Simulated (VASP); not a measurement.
Ge: single point with PBEsol

Crystal: Ge.

```
Ge
1.0
     0.00000    2.72269    2.82877
     2.93485    0.00000    2.82877
     2.93485    2.72269    0.00000
Ge
2
Direct
  0.50000 0.50000 0.50000
  0.75000 0.75000 0.75000
```

This cell differs from its parent crystal: strain +0.0375 x Voigt [1, -1, 0, 0, 0, 0].

```json
{"Program": "VASP 6.6.1", "Task": "single point", "Functional": "PBEsol", "Potentials or basis": "VASP PAW PBE potentials, release 64 (Ge_d)", "Cutoff": "520 eV", "k mesh": "14 × 14 × 14", "Occupations": "gaussian, width 0.15 eV", "Spin": "no spin polarisation"}
```

The pressure is 0.7 GPa. The band gap on the k mesh is zero (filled and empty bands overlap).

Stress tensor (GPa, compression positive):
```
-2.12  0.00  0.00
 0.00  3.13  0.00
 0.00  0.00  1.00
```

Levels at points of the mesh, in eV from the Fermi level:
| k point | band 10 | band 11 | band 12 | band 13 | band 14 | band 15 | band 16 | band 17 | band 18 | band 19 |
| --- | --- | --- | --- | --- | --- | --- | --- | --- | --- | --- |
| (0.00, 0.00, 0.00) | -24.56 | -12.87 | -0.36 | -0.10 | -0.04 | 0.22 | 2.31 | 2.50 | 2.67 | 6.17 |
| (0.50, 0.00, 0.00) | -24.53 | -10.76 | -7.69 | -1.76 | -1.18 | -0.01 | 3.49 | 3.90 | 6.95 | 10.13 |
| (0.50, 0.50, 0.00) | -24.53 | -8.96 | -8.96 | -3.14 | -3.14 | 0.61 | 0.61 | 9.13 | 9.13 | 11.05 |
| (0.50, 0.00, 0.50) | -24.54 | -8.78 | -8.78 | -3.41 | -3.41 | 0.31 | 0.31 | 9.37 | 9.37 | 11.42 |
| (0.00, 0.50, 0.50) | -24.52 | -9.15 | -9.15 | -2.88 | -2.88 | 0.91 | 0.91 | 9.31 | 9.31 | 11.18 |

Run time: 6.1 min on 1 thread of Intel(R) Xeon(R) Platinum 8259CL CPU @ 2.50GHz (Skylake/Cascade Lake) (shared host), peak memory 0.42 GiB.

Caveat: the cell differs from its parent crystal (strain +0.0375 x Voigt [1, -1, 0, 0, 0, 0]); the stress differs along the axes, from -2 to 3 GPa; semilocal functionals underestimate gaps, and a narrow one can read as zero; the PAW data sets were made with another functional, which shifts forces and pressure a little.
